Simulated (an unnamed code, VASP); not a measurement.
**Two plane-wave programs on Fe**

The input INCAR:

```
SYSTEM = Fe
PREC     = Accurate       ! precision mode
ENCUT    = 690            ! plane-wave cutoff, eV
EDIFF    = 1E-6           ! SCF threshold, eV
ISMEAR   = 0              ! smearing method
SIGMA    = 0.15           ! smearing width, eV
LREAL    = .False.        ! projectors in reciprocal space
LASPH    = .True.         ! aspherical terms in the spheres
NELM     = 200            ! most SCF steps
ALGO     = Normal         ! electronic algorithm
ISIF     = 2              ! what is computed and relaxed
LWAVE    = .False.        ! write WAVECAR
LCHARG   = .False.        ! write CHGCAR
ISPIN    = 2              ! spin polarisation
MAGMOM   = 2.44           ! initial moments
LORBIT   = 11             ! projections on sites
LMAXMIX  = 4              ! l up to which the mixer works
GGA      = PE             ! functional
NBANDS   = 18             ! bands
GGA_COMPAT= .False.
```

File KPOINTS:

```
regular mesh
0
Gamma
  12 12 12
  0 0 0
```

Contents of POSCAR:

```
Fe
1.0
   -1.2463753396      1.2463753396      1.6806125080
    1.2463753396     -1.2463753396      1.6806125080
    1.2463753396      1.2463753396     -1.6806125080
Fe
1
Direct
    0.0000000000      0.0000000000      0.0000000000
```

Input for the unnamed code:

```yaml
crystal:
  lattice:
    - [-1.2463753396, 1.2463753396, 1.680612508]
    - [1.2463753396, -1.2463753396, 1.680612508]
    - [1.2463753396, 1.2463753396, -1.680612508]
  atoms:
    - { symbol: Fe, position: [0.0, 0.0, 0.0], spin: 2.44 }
basis:
  ecutwfc: 520.0
kpoints:
  mp_grid: { grid: [12, 12, 12] }
hamiltonian:
  xc: pbe
scf:
  occupations: { method: gaussian, width: 0.15 }
output:
  forces: true
  stress: true
  eigenvalues: true
  populations: true
magnetization:
  spin_polarized: true
```

Alike in both runs: task single point; functional PBE; k mesh 12 × 12 × 12; occupations gaussian, width 0.15 eV; collinear spin.

|  | VASP | unnamed code |
| --- | --- | --- |
| version | VASP 6.6.1 | unnamed code |
| potentials or method | VASP PAW PBE potentials, release 64 (Fe_sv) | scalar-relativistic, plane waves, PAW |
| plane-wave cutoff (eV) | 690 | 520 |
| valence electrons in the cell | 16 | 16 |

The unnamed code gave:

```
gap on the k mesh at the Fermi level (eV)                     : none
pressure (GPa)                                                : 3.1
traceless stress, the component that is largest in VASP (GPa) : 5.00
net moment per atom (μB)                                      : 1.01
size of the moment on the site where the two differ most (μB) : 1.02
```

Q: Estimate VASP's values.

A: gap on the k mesh at the Fermi level (eV): none; pressure (GPa): 1.5; traceless stress, the component that is largest in VASP (GPa): 4.94; net moment per atom (μB): 1.02; size of the moment on the site where the two differ most (μB): 1.01.

Site moments also hang on the region over which each program counts them. A gap of «none» marks a metal or a gap that the smearing closes.

Cost of the runs:

- unnamed code: 20 s of wall time on 1 thread of an Arm Neoverse V1, started by `dft run input.yaml --threads 1 --pin off --max-ram 2048MiB --backend cpu --events-out ev --progress --plain --runs-dir out`.

Each run was timed once on a shared host, so it is rough. A time includes anything else that the run computed. The unnamed code was a development build. These times show the scale of the cost.
